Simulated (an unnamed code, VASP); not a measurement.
## Hf in VASP and in the unnamed code

The input POSCAR:

```
Hf
1.0
   -1.8050000000      1.8523812500      1.8523812500
    1.8050000000     -1.7576187500      1.7576187500
    1.8050000000      1.7576187500     -1.7576187500
Hf
1
Direct
    0.0000000000      0.0000000000      0.0000000000
```

File INCAR.step1:

```
ALGO = Normal ; EDIFF = 1E-4
ENCUT = 520 ; GGA = PE
ISMEAR = 0 ; LASPH = T
LCHARG = F ; LREAL = F
LWAVE = T ; NBANDS = 11
NELM = 60 ; PREC = Accurate
SIGMA = 0.15
```

Contents of INCAR.step2:

```
ALGO = Normal ; EDIFF = 1E-7
ENCUT = 520 ; ISIF = 2
ISMEAR = 0 ; ISTART = 1
LASPH = T ; LCHARG = F
LMIXTAU = T ; LREAL = F
LWAVE = F ; METAGGA = R2SCAN
NBANDS = 11 ; NELM = 60
PREC = Accurate ; SIGMA = 0.15
```

KPOINTS

```
k-points
0
Gamma
  18 18 18
```

Input for the unnamed code:

```yaml
crystal:
  lattice:
    - [-1.805, 1.85238125, 1.85238125]
    - [1.805, -1.75761875, 1.75761875]
    - [1.805, 1.75761875, -1.75761875]
  atoms:
    - { symbol: Hf, position: [0.0, 0.0, 0.0] }
basis:
  ecutwfc: 500
kpoints:
  mp_grid: { grid: [18, 18, 18] }
hamiltonian:
  xc: r2scan
scf:
  occupations: { method: gaussian, width: 0.15 }
output:
  forces: true
  stress: true
  eigenvalues: true
```

Change from the starting cell: strain +0.0525 x Voigt [0, 0, 0, 1, 0, 0], atoms carried along.

Alike in both runs: task single point; functional r2SCAN; k mesh 18 × 18 × 18; occupations gaussian, width 0.15 eV; no spin polarisation.

|  | VASP | unnamed code |
| --- | --- | --- |
| version | VASP 6.6.1 | unnamed code |
| potentials or method | VASP PAW PBE potentials, release 64 (Hf_pv) | scalar-relativistic, plane waves, PAW |
| plane-wave cutoff (eV) | 520 | 500 |
| valence electrons in the cell | 10 | 26 |

```tsv
	VASP	unnamed code	unnamed code less VASP
gap on the k mesh at the Fermi level (eV)	none	none	-
pressure (GPa)	-5.8	-5.3	+0.44
traceless stress, the component that is largest in VASP (GPa)	-2.65	-2.64	+0.016
```

VASP's potentials were made for PBE, not for r2SCAN. A gap of «none» marks a metal or a gap that the smearing closes. VASP's potentials hold 10 valence electrons a cell and the unnamed code's 26, so a difference there can come from the potentials and not from the codes.

Neither program's run includes spin-orbit coupling.

How long it took:

- unnamed code: 47 s of wall time on 1 thread of an Arm Neoverse V1, started by `dft run input.yaml --threads 1 --pin off --max-ram 2560MiB --backend cpu --events-out ev --progress --plain --runs-dir out`.

Each run was timed once on a shared host, so it is rough. A run may also have computed things that aren't shown. The unnamed code was a development build.
